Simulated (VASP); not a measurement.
Si16O (a cell with a defect), 17 atoms in the cell. The cell holds a defect, 17 atoms: a = 7.679 Å, b = 7.679 Å, c = 7.679 Å, α = 60.00°, β = 60.00°, γ = 60.00°. 

| Item | Value |
| --- | --- |
| Program | VASP 6.6.1 |
| Task | single point |
| Functional | PBE |
| Potentials or basis | VASP PAW PBE potentials, release 64 (Si, O) |
| Cutoff | 520 eV |
| k mesh | 2 × 2 × 2 |
| Occupations | fermi-dirac, width 0.02 eV |
| Spin | collinear spin, ferromagnetic start |
| Starting moments | [0.0, 0.0, 0.0, 0.0, 0.0, 0.0, 0.0, 0.0, 0.0, 0.0, 0.0, 0.0, 0.0, 0.0, 0.0, 0.0, 1.0] μB |
| Dipole correction | no |
| Further INCAR settings | LREAL = Auto; ALGO = Normal; EDIFF = 1e-06; NBANDS = 53 |

Potentials or basis: VASP PAW PBE potentials, release 64 (Si, O).

Command:

```console
$ cat potpaw_PBE.64/Si/POTCAR potpaw_PBE.64/O/POTCAR > POTCAR
$ mpirun -np 1 vasp_std > vasp.out
```

Hardware: 1 thread of Intel(R) Xeon(R) Platinum 8559C (Emerald Rapids), with other jobs on the host.

Problem. Estimate the wall time of this run.

Solution. Wall time 7 min on 1 thread of Intel(R) Xeon(R) Platinum 8559C (Emerald Rapids) (shared host), peak memory 0.7 GiB. Counts: scf iterations 17, k points 8.
